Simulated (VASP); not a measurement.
# FeNi3 (I4/mmm) in VASP: notebook

FeNi3 is run at these levels: PBEsol; tasks: single point.

Program: VASP 6.6.1. These are calculated values, not measurements. Logs are shortened: lines on timing, memory, paths and dates and some standing lists are left out, and cuts for length are marked.

### 1 The cell of the first run

It takes space group I4/mmm (No. 139, tetragonal). Conventional cell: a = 3.734 Å, b = 3.734 Å, c = 7.481 Å, α = 90.00°, β = 90.00°, γ = 90.00°. Within 3.5 Å of Fe (site symmetry 4/mmm) lie 12 Ni at 2.64 Å. Ni (site symmetry 4/mmm) has 4 Fe at 2.64 Å and 8 Ni at 2.64 Å within 3.5 Å. Within 3.5 Å of Ni (site symmetry -4m2) lie 8 Ni at 2.64 Å and 4 Fe at 2.64 Å.

### 2 Single point, PBEsol

The input, INCAR:

```
ALGO = Fast
EDIFF = 1E-6
ENCUT = 520
GGA = PS
ISIF = 2
ISMEAR = 0
LASPH = T
LCHARG = F
LREAL = F
LWAVE = F
NBANDS = 27
NELM = 100
PREC = Accurate
SIGMA = 0.1
```

The input, KPOINTS:

```
k-points
0
Gamma
  16 16 16
```

The input, POSCAR:

```
FeNi3
1.0
   -1.8672052387      1.8672052387      3.7403640481
    1.8672052387     -1.8672052387      3.7403640481
    1.8672052387      1.8672052387     -3.7403640481
Fe Ni
1 3
Direct
    0.0000000000      0.0000000000      0.0000000000
    0.5000000000      0.5000000000      0.0000000000
    0.7500000000      0.2500000000      0.5000000000
    0.2500000000      0.7500000000      0.5000000000
```

Potentials or basis: VASP PAW PBE potentials, release 64 (Fe, Ni).

Launch:

```bash
cat potpaw_PBE.64/Fe/POTCAR potpaw_PBE.64/Ni/POTCAR > POTCAR
mpirun -np 1 vasp_std > vasp.out
```

OUTCAR:

```text
EDIFF = 1E-6
   ENCUT = 520
   GGA = PS
   ISIF = 2
   ISMEAR = 0
   LASPH = T
   LREAL = F
   NELM = 100
   PREC = Accurate

 ion  position               nearest neighbor table
   1  0.000  0.000  0.000-   2 2.64   2 2.64   2 2.64   2 2.64   4 2.64   3 2.64   4 2.64   4 2.64
                             3 2.64   3 2.64   4 2.64   3 2.64
   2  0.500  0.500  0.000-   1 2.64   1 2.64   1 2.64   1 2.64   4 2.64   3 2.64   4 2.64   3 2.64
                             4 2.64   4 2.64   3 2.64   3 2.64
   3  0.750  0.250  0.500-   4 2.64   4 2.64   4 2.64   4 2.64   2 2.64   1 2.64   2 2.64   1 2.64
                             2 2.64   2 2.64   1 2.64   1 2.64
   4  0.250  0.750  0.500-   3 2.64   3 2.64   3 2.64   3 2.64   2 2.64   1 2.64   2 2.64   2 2.64
                             1 2.64   1 2.64   2 2.64   1 2.64

  LATTYP: Found a body centered tetragonal cell.
 ALAT       =     3.7344104774
 C/A-ratio  =     2.0031884929

  Lattice vectors:

 A1 = (  -1.8672052387,   1.8672052387,   3.7403640481)
 A2 = (   1.8672052387,  -1.8672052387,   3.7403640481)
 A3 = (   1.8672052387,   1.8672052387,  -3.7403640481)

Analysis of symmetry for initial positions (statically):
=====================================================================
 Subroutine PRICEL returns:
 Original cell was already a primitive cell.

 Routine SETGRP: Setting up the symmetry group for a
 body centered tetragonal supercell.

 Subroutine GETGRP returns: Found 16 space group operations
 (whereof 16 operations were pure point group operations)
 out of a pool of 16 trial point group operations.

The static configuration has the point symmetry D_4h.

Analysis of symmetry for dynamics (positions and initial velocities):
=====================================================================
 Subroutine PRICEL returns:
 Original cell was already a primitive cell.

 Routine SETGRP: Setting up the symmetry group for a
 body centered tetragonal supercell.

 Subroutine GETGRP returns: Found 16 space group operations
 (whereof 16 operations were pure point group operations)
 out of a pool of 16 trial point group operations.

The dynamic configuration has the point symmetry D_4h.

 Subroutine INISYM returns: Found 16 space group operations
 (whereof 16 operations are pure point group operations),
 and found     1 'primitive' translations

----------------------------------------------------------------------------------------

[... 92 lines left out ...]
   LSORBIT =      F    spin-orbit coupling
   LASPH  =      T    aspherical Exc in radial PAW
   ENCUT  =  520.0 eV  38.22 Ry    6.18 a.u.   8.51  8.51  8.51*2*pi/ulx,y,z
   NELM   =    100;   NELMIN=  2; NELMDL= -5     # of ELM steps
   EDIFF  = 0.1E-05   stopping-criterion for ELM
   LREAL  =      F    real-space projection
   EDIFFG = 0.1E-04   stopping-criterion for IOM
   NSW    =      0    number of steps for IOM
   IBRION =     -1    ionic relax: 0-MD 1-quasi-New 2-CG
   NFREE  =      0    steps in history (QN), initial steepest desc. (CG)
   ISIF   =      2    stress and relaxation
   ISYM   =      2    0-nonsym 1-usesym 2-fastsym
   POTIM  = 0.5000    time-step for ionic-motion
   TEBEG  =    0.0;   TEEND  =   0.0 temperature during run
   PSTRESS=    0.0 pullay stress
   NELECT =      38.0000    total number of electrons
   NUPDOWN=      -1.0000    fix difference up-down
   EMIN   =  10.00;   EMAX   =-10.00  energy-range for DOS
   EFERMI =   0.00;   METHOD = LEGACY
   ISMEAR =     0;   SIGMA  =   0.10  broadening in eV -4-tet -1-fermi 0-gaus
   EFERMI_NEDOS =   21; number of points for ismear=-14 and -15
   IALGO  =     68    algorithm
   IMIX   =      4    mixing-type and parameters
     AMIX     =   0.40;   BMIX     =  1.00
     AMIX_MAG =   1.60;   BMIX_MAG =  1.00
  volume/ion in A,a.u.               =      13.04        88.00
  Fermi-wavevector in a.u.,A,eV,Ry     =   1.473047  2.783656 29.522853  2.169868
  Thomas-Fermi vector in A             =   2.587988
   LORBIT       =      0    0 simple, 1 ext, 2 COOP (PROOUT), +10 PAW based schemes
   GGA     = PS    functional components
   LHFCALC =     F    Hartree Fock is set to
   AEXX    =    0.0000 exact exchange contribution
   IVDW    =     0    specifies the selected vdW correction
   LEPSILON=     F    determine dielectric tensor
   LRPA    =     F    only Hartree local field effects (RPA)
 non-spin polarized calculation
 RMM-DIIS sequential band-by-band and
 Gauss-broadening in eV      SIGMA  =   0.10
  energy-cutoff  :      520.00
  volume of cell :       52.16
 maximum number of plane-waves:      1432
 NGX is ok and might be reduce to    36
   NGX = 17   NGY = 17   NGZ = 17

 number of electron      37.9999998 magnetization

 Free energy of the ion-electron system (eV)
  ---------------------------------------------------
  ext. energy  EPLUGINS =         0.00000000
  ---------------------------------------------------
  free energy    TOTEN  =       -25.34848903 eV

  energy without entropy =      -25.28286930  energy(sigma->0) =      -25.31567917

 E-fermi :   6.1562     XC(G=0): -12.4384

 val. band max:        6.1556060681   @ k =  -0.1875  -0.3750   0.1875
 cond. band min:       6.1575436100   @ k =  -0.1875  -0.2500   0.1875
 fundamental gap:      0.0019375418
 Fermi energy:         6.1562192247

 k-point     1 :       0.0000    0.0000    0.0000
  band No.  band energies     occupation
      1      -1.5869      2.00000
      2       2.6889      2.00000
      3       3.1823      2.00000
      4       3.4327      2.00000
      5       3.4880      2.00000
      6       3.9927      2.00000
[... 709 lines left out ...]
     26      12.9659      0.00000
     27      14.3791      0.00000

 [... further k-points ...]
[... 5 lines left out ...]
  --------------------------------------------------------------------------------------
  -------------------------------------------------------------------------------------
  Total      -11.1239848    -11.1239848    -11.1087039      0.0000000      0.0000000      0.0000000
  in kB     -341.6748307   -341.6748307   -341.2054755      0.0000000      0.0000000      0.0000000
  external PRESSURE =    -341.5183790 kB  Pullay stress =       0.0000000 kB

 VOLUME and BASIS-vectors are now :
 -----------------------------------------------------------------------------
  energy-cutoff  :      520.00
  volume of cell :       52.16
      direct lattice vectors                 reciprocal lattice vectors
    -1.867205239  1.867205239  3.740364048     0.000000000  0.267779883  0.133676828
     1.867205239 -1.867205239  3.740364048     0.267779883  0.000000000  0.133676828
     1.867205239  1.867205239 -3.740364048     0.267779883  0.267779883  0.000000000

 POSITION                                       TOTAL-FORCE (eV/Angst)
 -----------------------------------------------------------------------------------
      0.00000      0.00000      0.00000        -0.000000      0.000000     -0.000000
      0.00000      0.00000      3.74036        -0.000000      0.000000     -0.000000
      0.00000      1.86721      1.87018         0.000000     -0.000000     -0.000000
      1.86721      0.00000      1.87018        -0.000000      0.000000      0.000000
 -----------------------------------------------------------------------------------
    total drift:                               -0.000000      0.000000      0.000000

  FREE ENERGIE OF THE ION-ELECTRON SYSTEM (eV)
  ---------------------------------------------------
  free  energy   TOTEN  =       -25.3484890343 eV

  energy  without entropy=      -25.2828692998  energy(sigma->0) =      -25.31567917
```

OSZICAR:

```text
N       E                     dE             d eps       ncg     rms          rms(c)
DAV:   1     0.239037842360E+03    0.23904E+03   -0.17337E+04 19238   0.190E+03
DAV:   2    -0.171037227399E+02   -0.25614E+03   -0.24626E+03 18852   0.344E+02
DAV:   3    -0.307862065811E+02   -0.13682E+02   -0.12938E+02 19611   0.109E+02
DAV:   4    -0.309728565806E+02   -0.18665E+00   -0.18612E+00 20721   0.134E+01
[... 10 lines left out ...]
RMM:  15    -0.253484991057E+02    0.69776E-04   -0.51289E-04 22465   0.150E-01    0.108E-01
RMM:  16    -0.253485274129E+02   -0.28307E-04   -0.12950E-04 20601   0.109E-01    0.967E-02
RMM:  17    -0.253484881122E+02    0.39301E-04   -0.57633E-05 20921   0.720E-02    0.165E-02
RMM:  18    -0.253484886912E+02   -0.57906E-06   -0.20391E-05 24362   0.272E-02    0.660E-03
RMM:  19    -0.253484890343E+02   -0.34301E-06   -0.18560E-06 12257   0.123E-02
   1 F= -.25348489E+02 E0= -.25315679E+02  d E =-.656197E-01
```

It took 5.6 min on 1 thread of Intel Xeon 6975P-C (Granite Rapids), shared host; peak memory 0.55 GiB.

What came out:

```
Free energy            : -25.3485 eV
Pressure               : -34.2 GPa
Band gap on the k mesh : zero (bands 19 and 20 overlap by 0.50 eV)
```

Caveat: the cell stands under tension; the PAW data sets were made with another functional, which shifts forces and pressure a little; the run has no spin polarisation.

### 3 Single point, PBEsol

This run uses another cell than the first one, of 11.05 Å³/atom.

The input, INCAR:

```
SYSTEM = FeNi3
PREC = Accurate
ENCUT = 520
EDIFF = 1E-7
ISMEAR = 0
SIGMA = 0.1
LREAL = .False.
LASPH = .True.
NELM = 100
ALGO = Fast
ISIF = 2
LWAVE = .False.
LCHARG = .True.
GGA = PS
LELF = .True.
LVHAR = .True.
NBANDS = 27
```

The input, KPOINTS:

```
Automatic mesh
0
Gamma
  16 16 16
  0 0 0
```

The input, POSCAR:

```
FeNi3
1.0
   -1.7669790000      1.7669790000      3.5395920000
    1.7669790000     -1.7669790000      3.5395920000
    1.7669790000      1.7669790000     -3.5395920000
Fe Ni
1 3
Direct
    0.0000000000      0.0000000000      0.0000000000
    0.5000000000      0.5000000000      0.0000000000
    0.7500000000      0.2500000000      0.5000000000
    0.2500000000      0.7500000000      0.5000000000
```

Potentials or basis: VASP PAW PBE potentials, release 64 (Fe, Ni).

Launch:

```bash
cat potpaw_PBE.64/Fe/POTCAR potpaw_PBE.64/Ni/POTCAR > POTCAR
mpirun -np 1 vasp_std > vasp.out
```

It took 5.1 min on 1 thread of AMD EPYC 9R45 (Zen 5), shared host; peak memory 0.44 GiB.

The run converged. Its results:

| Quantity | Value |
| --- | --- |
| Free energy | -26.6964 eV |
| Pressure | -16.6 GPa |
| Band gap on the k mesh | zero (bands 19 and 20 overlap by 0.64 eV) |

Stress tensor (GPa, compression positive):
```
-16.62   0.00   0.00
  0.00 -16.62   0.00
  0.00   0.00 -16.70
```

Levels at points of the mesh, in eV from the Fermi level:
| k point | band 16 | band 17 | band 18 | band 19 | band 20 | band 21 | band 22 | band 23 |
| --- | --- | --- | --- | --- | --- | --- | --- | --- |
| (0.00, 0.00, 0.00) | -0.35 | -0.05 | 0.14 | 0.27 | 0.27 | 0.62 | 2.51 | 7.99 |
| (0.50, 0.00, 0.00) | -0.94 | -0.70 | -0.43 | -0.40 | -0.11 | 0.12 | 0.46 | 4.09 |
| (0.50, 0.50, 0.00) | -0.59 | -0.25 | -0.16 | -0.05 | 0.11 | 0.16 | 0.26 | 1.23 |
| (0.50, 0.50, 0.50) | -0.37 | -0.06 | 0.16 | 0.28 | 0.33 | 0.33 | 0.60 | 2.55 |

Caveat: the cell stands under tension; the PAW data sets were made with another functional, which shifts forces and pressure a little; the run has no spin polarisation.

### 4 Single point, PBEsol

This run uses another cell than the first one, of 11.05 Å³/atom.

The input, INCAR:

```
  ALGO = Fast
  EDIFF = 1E-7
  ENCUT = 520
  GGA = PS
  ISIF = 2
  ISMEAR = 0
  LASPH = T
  LCHARG = F
  LREAL = F
  LWAVE = F
  NBANDS = 27
  NELM = 80
  PREC = Accurate
  SIGMA = 0.1
```

The input, KPOINTS:

```
k-points
0
Gamma
  16 16 16
```

POSCAR is that of step 3.

Potentials or basis: VASP PAW PBE potentials, release 64 (Fe, Ni).

Launch:

```bash
cat potpaw_PBE.64/Fe/POTCAR potpaw_PBE.64/Ni/POTCAR > POTCAR
mpirun -np 1 vasp_std > vasp.out
```

OUTCAR:

```text
EDIFF = 1E-7
   ENCUT = 520
   GGA = PS
   ISIF = 2
   ISMEAR = 0
   LASPH = T
   LREAL = F
   NELM = 80
   PREC = Accurate

 ion  position               nearest neighbor table
   1  0.000  0.000  0.000-   2 2.50   2 2.50   2 2.50   2 2.50   4 2.50   3 2.50   4 2.50   4 2.50
                             3 2.50   3 2.50   4 2.50   3 2.50
   2  0.500  0.500  0.000-   1 2.50   1 2.50   1 2.50   1 2.50   4 2.50   3 2.50   4 2.50   3 2.50
                             4 2.50   4 2.50   3 2.50   3 2.50
   3  0.750  0.250  0.500-   4 2.50   4 2.50   4 2.50   4 2.50   2 2.50   1 2.50   2 2.50   1 2.50
                             2 2.50   2 2.50   1 2.50   1 2.50
   4  0.250  0.750  0.500-   3 2.50   3 2.50   3 2.50   3 2.50   2 2.50   1 2.50   2 2.50   2 2.50
                             1 2.50   1 2.50   2 2.50   1 2.50

  LATTYP: Found a body centered tetragonal cell.
 ALAT       =     3.5339580000
 C/A-ratio  =     2.0031884929

  Lattice vectors:

 A1 = (  -1.7669790000,   1.7669790000,   3.5395920000)
 A2 = (   1.7669790000,  -1.7669790000,   3.5395920000)
[... 175 lines left out ...]
  ext. energy  EPLUGINS =         0.00000000
  ---------------------------------------------------
  free energy    TOTEN  =       -26.69639179 eV

  energy without entropy =      -26.64579997  energy(sigma->0) =      -26.67109588

 E-fermi :   8.1698     XC(G=0): -13.3813

 val. band max:        8.1695773727   @ k =  -0.3125  -0.4375   0.1250
 cond. band min:       8.1708989280   @ k =   0.5000   0.4375   0.0000
 fundamental gap:      0.0013215553
 Fermi energy:         8.1698364410

 k-point     1 :       0.0000    0.0000    0.0000
  band No.  band energies     occupation
      1      -0.6593      2.00000
      2       3.7636      2.00000
      3       4.3697      2.00000
      4       4.6666      2.00000
      5       4.7309      2.00000
      6       5.4211      2.00000
[... 709 lines left out ...]
     26      15.9215      0.00000
     27      17.7750      0.00000

 [... further k-points ...]
[... 5 lines left out ...]
  --------------------------------------------------------------------------------------
  -------------------------------------------------------------------------------------
  Total       -4.5843000     -4.5843000     -4.6075503      0.0000000     -0.0000000      0.0000000
  in kB     -166.1527894   -166.1527894   -166.9954715      0.0000000     -0.0000000      0.0000000
  external PRESSURE =    -166.4336834 kB  Pullay stress =       0.0000000 kB

 VOLUME and BASIS-vectors are now :
 -----------------------------------------------------------------------------
  energy-cutoff  :      520.00
  volume of cell :       44.21
      direct lattice vectors                 reciprocal lattice vectors
    -1.766979000  1.766979000  3.539592000     0.000000000  0.282968841  0.141259219
     1.766979000 -1.766979000  3.539592000     0.282968841  0.000000000  0.141259219
     1.766979000  1.766979000 -3.539592000     0.282968841  0.282968841  0.000000000

 POSITION                                       TOTAL-FORCE (eV/Angst)
 -----------------------------------------------------------------------------------
      0.00000      0.00000      0.00000        -0.000000      0.000000      0.000000
      0.00000      0.00000      3.53959        -0.000000      0.000000      0.000000
      0.00000      1.76698      1.76980        -0.000000     -0.000000     -0.000000
      1.76698      0.00000      1.76980         0.000000      0.000000     -0.000000
 -----------------------------------------------------------------------------------
    total drift:                               -0.000000     -0.000000      0.000000

  FREE ENERGIE OF THE ION-ELECTRON SYSTEM (eV)
  ---------------------------------------------------
  free  energy   TOTEN  =       -26.6963917888 eV

  energy  without entropy=      -26.6457999730  energy(sigma->0) =      -26.67109588
```

stdout:

```text
POSCAR found type information on POSCAR FeNi
 POSCAR found :  2 types and       4 ions
 scaLAPACK will be used
 -----------------------------------------------------------------------------
|                                                                             |
|                                                                             |
|     You enforced a specific xc type in the INCAR file but a different       |
|     I HOPE YOU KNOW WHAT YOU ARE DOING!                                     |
|                                                                             |
 -----------------------------------------------------------------------------

 LDA part: xc-table for (Slater+PW92), standard interpolation
 POSCAR, INCAR and KPOINTS ok, starting setup
 FFT: planning ... GRIDC
 FFT: planning ... GRID_SOFT
 FFT: planning ... GRID
 WAVECAR not read
 entering main loop
```

It took 5.2 min on 1 thread of AMD EPYC 9R45 (Zen 5), shared host; peak memory 0.44 GiB.

What came out:

```
Free energy            : -26.6964 eV
Pressure               : -16.6 GPa
Band gap on the k mesh : zero (bands 19 and 20 overlap by 0.64 eV)
```

Caveat: the cell stands under tension; the PAW data sets were made with another functional, which shifts forces and pressure a little; the run has no spin polarisation. Spin polarisation is off, so any magnetic state and its effect on volume and gap are missing.

(Part 1 of 2 ends here.)
